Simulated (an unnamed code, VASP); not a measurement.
Two plane-wave programs on Tl

Contents of INCAR:

```
  PREC = Accurate
  ENCUT = 520
  EDIFF = 1E-6
  ISMEAR = -1
  SIGMA = 0.1
  LREAL = False
  LASPH = True
  NELM = 60
  ALGO = Normal
  ISIF = 2
  LWAVE = False
  LCHARG = False
  GGA = RE
  NBANDS = 26
```

KPOINTS

```
regular mesh
0
Gamma
  7 7 10
```

Contents of POSCAR:

```
Tl
1.0
    5.4899490794      0.0000000000      0.0000000000
   -2.7449745397      4.7544353682      0.0000000000
    0.0000000000      0.0000000000      3.3758243722
Tl
3
Direct
    1.0000000000      1.0000000000      1.0000000000
    0.3333333333      0.6666666667      0.5000000000
    0.6666666667      0.3333333333      0.5000000000
```

Input for the unnamed code:

```yaml
crystal:
  lattice:
    - [5.4899490794, 0.0, 0.0]
    - [-2.7449745397, 4.7544353682, 0.0]
    - [0.0, 0.0, 3.3758243722]
  atoms:
    - { symbol: Tl, position: [1.0, 1.0, 1.0] }
    - { symbol: Tl, position: [0.3333333333, 0.6666666667, 0.5] }
    - { symbol: Tl, position: [0.6666666667, 0.3333333333, 0.5] }
hamiltonian:
  xc: revpbe
  pseudopotentials:
    kind: paw
    paw:
      Tl: "pseudopotentials/Tl.paw"
basis:
  ecutwfc: 420
  fft_grid_basis: typed
kpoints:
  mp_grid: { grid: [7, 7, 10], shift: [0, 0, 0] }
magnetization:
  spin_polarized: false
scf:
  occupations: { method: fermi_dirac, width: 0.1 }
  lower_state_search: "off"
output:
  stress: true
  write_density: true
  write_potential: true
  elf: true
  volumetric_format: npy
```

Alike in both runs: task single point; functional revPBE; k mesh 7 × 7 × 10; occupations fermi-dirac, width 0.1 eV; no spin polarisation.

|  | VASP | unnamed code |
| --- | --- | --- |
| version | VASP 6.6.1 | unnamed code |
| potentials or method | VASP PAW PBE potentials, release 64 (Tl_d) | plane waves (420 eV) with PAW, scalar-relativistic |
| plane-wave cutoff (eV) | 520 | 420 |
| valence electrons in the cell | 39 | 39 |

The unnamed code gave:

```
pressure (GPa)                                                : 3.7
traceless stress, the component that is largest in VASP (GPa) : -0.06
```

Q: What did VASP give for the same quantities?

A: Pressure (GPa): 3.6; traceless stress, the component that is largest in VASP (GPa): -0.07.

VASP's potentials were made for PBE, not for revPBE.

Neither program's run includes spin-orbit coupling.

How long it took:

|  | unnamed code | VASP |
| --- | --- | --- |
| wall time | 3.4 s | not given |
| run on | 2 threads | 1 core |
| processor | Arm Neoverse V1 | Intel Xeon 6975P-C (Granite Rapids) |
| launch command | not recorded | `mpirun -np 1 vasp_std > vasp.out` |

Each run was timed once on a host shared with other jobs, which can slow it. A time includes anything else that the run computed. The unnamed code was a development build. These times show the scale of the cost.
